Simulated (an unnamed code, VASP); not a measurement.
## LiH in VASP and in the unnamed code

Contents of INCAR:

```
PREC     = Accurate       # precision mode
ENCUT    = 750            # plane-wave cutoff, eV
EDIFF    = 1E-7           # SCF threshold, eV
ISMEAR   = 0              # smearing method
SIGMA    = 0.02           # smearing width, eV
LREAL    = False          # projectors in reciprocal space
LASPH    = True           # aspherical terms in the spheres
NELM     = 120            # most SCF steps
ALGO     = Normal         # electronic algorithm
ISIF     = 3              # what is computed and relaxed
LWAVE    = False          # write WAVECAR
LCHARG   = False          # write CHGCAR
GGA      = PE             # functional
IBRION   = 2              # ionic algorithm
NSW      = 80             # ionic steps
EDIFFG   = -0.01          # ionic threshold
GGA_COMPAT= False        
NELMIN   = 4
```

Contents of KPOINTS:

```
Automatic mesh
0
Gamma
  10 10 10
```

POSCAR

```
LiH
1.0
    2.7070338705      0.0000000000      0.0000000000
    0.0000000000      2.7070338705      0.0000000000
    0.0000000000      0.0000000000      2.7070338705
Li H
1 1
Direct
    0.0000000000      0.0000000000      0.0000000000
    0.5000000000      0.5000000000      0.5000000000
```

Input for the unnamed code:

```yaml
crystal:
  lattice:
    - [2.7070338705, 0.0, 0.0]
    - [0.0, 2.7070338705, 0.0]
    - [0.0, 0.0, 2.7070338705]
  atoms:
    - { symbol: Li, position: [0.0, 0.0, 0.0] }
    - { symbol: H, position: [0.5, 0.5, 0.5] }
basis:
  ecutwfc: "800 eV"
kpoints:
  mp_grid: { grid: [10, 10, 10] }
hamiltonian:
  xc: pbe
  pseudopotentials: { kind: paw, source: dft }
scf:
  occupations: { method: gaussian, width: 0.02 }
output:
  forces: true
  eigenvalues: true
  stress: true
relax:
  adjacent_minimum: "off"
  f_tol: 0.01
  max_steps: 60
  cell: { stress_tol: 0.1 }
```

Alike in both runs: task relaxation of cell and atoms; functional PBE; k mesh 10 × 10 × 10; occupations gaussian, width 0.02 eV; no spin polarisation.

|  | VASP | unnamed code |
| --- | --- | --- |
| version | VASP 6.6.1 | unnamed code |
| potentials or method | VASP PAW PBE potentials, release 64 (Li_sv, H), cutoff 750 eV | scalar-relativistic, plane waves, PAW |
| valence electrons in the cell | 4 | 4 |

|  | VASP | unnamed code | unnamed code less VASP |
| --- | --- | --- | --- |
| gap on the k mesh at the Fermi level, each at its own relaxed structure (eV) | 0.71 | 0.71 | -0.005 |
| relaxed volume (Å³/atom) | 7.86 | 7.90 | +0.036 |
| relaxed cell length with the largest relative difference (Å) | 2.505 | 2.509 | +0.0039 |

Noted on VASP's run: the volume moved by over 15 %.

How long it took:

|  | VASP | unnamed code |
| --- | --- | --- |
| wall time | not given | 6.5 s |
| run on | 1 core | 1 thread |
| processor | Intel Xeon 8259CL | Arm Neoverse V1 |
| launch command | `mpirun -np 1 vasp_std > vasp.out` | `dft run input.yaml --threads 1 --pin off --max-ram 2560MiB --backend cpu --events-out ev --progress --plain --runs-dir out` |

Each time is that of a single run on a shared host, so it is rough. The unnamed code's time covers its whole relaxation, of 5 steps. The unnamed code was a development build. These times show the scale of the cost.
